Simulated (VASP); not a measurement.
Here is a VASP 6.6.1 calculation.

INCAR

```
SYSTEM = C
PREC = Accurate
ENCUT = 600
EDIFF = 1E-7
ISMEAR = 0
SIGMA = 0.01
LREAL = .FALSE.
LASPH = .TRUE.
NELM = 120
ALGO = Normal
ISIF = 3
LWAVE = .FALSE.
LCHARG = .FALSE.
GGA = PE
IBRION = 2
NSW = 80
EDIFFG = -0.01
GGA_COMPAT = .FALSE.
NELMIN = 4
```

File KPOINTS:

```
regular mesh
0
G
  6 6 6
  0 0 0
```

File POSCAR:

```
C
1.0
    0.0000000000      1.7540213379      1.7192893884
    1.7540213379      0.0000000000      1.7192893884
    1.7540213379      1.7540213379      0.0000000000
C
2
Direct
    0.0000000000      0.0000000000      0.0000000000
    0.2500000000      0.2500000000      0.2500000000
```

Potentials or basis: VASP PAW PBE potentials, release 64 (C).

Command:

```sh
$ cat potpaw_PBE.64/C/POTCAR > POTCAR
$ mpirun -np 1 vasp_std > vasp.out
```

Q: What does it give for the space group after relaxing (to 0.1 Å)?

A: Fd-3m (No. 227).

Q: Predict the band gap on the k mesh.

A: 4.14 eV (least direct gap 5.58 eV).

Q: Estimate the relaxed cell.

A: a = 2.526 Å, b = 2.526 Å, c = 2.526 Å, α = 60.00°, β = 60.00°, γ = 60.00°.

Q: Estimate the relaxed volume.

A: 5.70 Å³/atom.

The path:
| step | energy change (eV) | largest force (eV/Å) | pressure (GPa) | volume (Å³) |
| --- | --- | --- | --- | --- |
| 1 | 0.0000 | 0.0000 | 36.90 | 10.58 |
| 2 | 0.0397 | 0.0000 | -34.79 | 12.55 |
| 3 | -0.0965 | 0.0000 | -1.41 | 11.44 |
| 4 | -0.0965 | 0.0000 | -0.75 | 11.42 |
| 5 | -0.0974 | 0.0000 | 0.20 | 11.39 |
| 6 | -0.0976 | 0.0000 | -0.09 | 11.40 |

Caveat: the k points lie up to 0.51 Å⁻¹ apart in the final cell. A k mesh can miss the band edges.

The PBE cell relaxation behind this (2 atoms in its input) took 12 s of wall time on one MPI rank of Intel Xeon 8481C. The host was shared, so the time is rough.
